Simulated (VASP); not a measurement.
**MnS: single point with r2SCAN**

The system is MnS.

```xyz
2
Lattice="0.0000 3.2200 2.8000 2.3800 0.0000 2.8000 2.3800 3.2200 0.0000" Properties=species:S:1:pos:R:3 pbc="T T T"
Mn    0.0000    0.0000    0.0000
S     3.5700    4.8300    4.2000
```

This cell differs from its parent crystal: strain -0.1500 x Voigt [1, -1, 0, 0, 0, 0].

```
Program             : VASP 6.6.1
Task                : single point
Functional          : r2SCAN
Potentials or basis : VASP PAW PBE potentials, release 64 (Mn_pv, S)
Cutoff              : 520 eV
k mesh              : 10 × 10 × 10
Occupations         : gaussian, width 0.05 eV
Spin                : collinear spin, ferromagnetic start
Starting moments    : [4.73, 0.12] μB
```

| Item | Value |
| --- | --- |
| Pressure | 1.0 GPa |
| Band gap on the k mesh | 0.37 eV (least direct gap 1.00 eV) |
| Net moment | 5.00 μB per cell |
| Site moments | Mn +4.46; S +0.09 μB |
| Valence electrons inside the program's atomic spheres | Mn 11.34; S 3.79 |

Stress tensor (GPa, compression positive):
```
 2.99  0.00  0.00
 0.00 -3.36  0.00
 0.00  0.00  3.51
```

Levels at points of the mesh, in eV from the valence-band top:
Spin up:
```
           k point  band 9  band 10  band 11  band 12  band 13  band 14  band 15  band 16
(0.00, 0.00, 0.00)   -3.75    -0.88    -0.08     0.00     1.18     6.47     6.55     6.72
(0.50, 0.00, 0.00)   -3.73    -3.43    -1.53    -0.79     2.46     5.97     7.46     8.54
(0.50, 0.50, 0.00)   -3.81    -3.06    -2.93    -1.80     2.85     4.93     8.82     9.13
(0.50, 0.00, 0.50)   -3.78    -3.47    -2.53    -1.81     3.78     5.84     7.77    10.61
(0.00, 0.50, 0.50)   -3.40    -3.09    -2.66    -2.64     2.35     3.09     9.59    10.88
```
Spin down:
```
           k point  band 3  band 4  band 5  band 6  band 7  band 8  band 9  band 10  band 11  band 12
(0.00, 0.00, 0.00)  -47.04  -14.26   -3.60   -2.97   -2.89    1.00    1.87     2.81     3.09     3.72
(0.50, 0.00, 0.00)  -47.04  -13.49   -5.42   -3.84   -2.65    1.50    1.74     2.08     2.49     2.84
(0.50, 0.50, 0.00)  -47.04  -13.21   -5.35   -3.63   -3.25    0.56    1.15     2.16     2.45     2.61
(0.50, 0.00, 0.50)  -47.04  -13.53   -5.82   -2.74   -2.61    0.37    1.35     1.88     2.15     2.24
(0.00, 0.50, 0.50)  -47.04  -13.08   -4.63   -4.15   -4.06    0.96    1.43     2.23     2.31     2.51
```

Wall time 20 min on 1 thread of Intel Xeon 8259CL (shared host), peak memory 0.35 GiB.

Caveat: the cell differs from its parent crystal (strain -0.1500 x Voigt [1, -1, 0, 0, 0, 0]); the stress differs along the axes, from -3 to 4 GPa; the PAW data sets were made with another functional, which shifts forces and pressure a little; a cell with one magnetic atom can't hold antiferromagnetic order, which such compounds often take. A k mesh can miss the band edges.
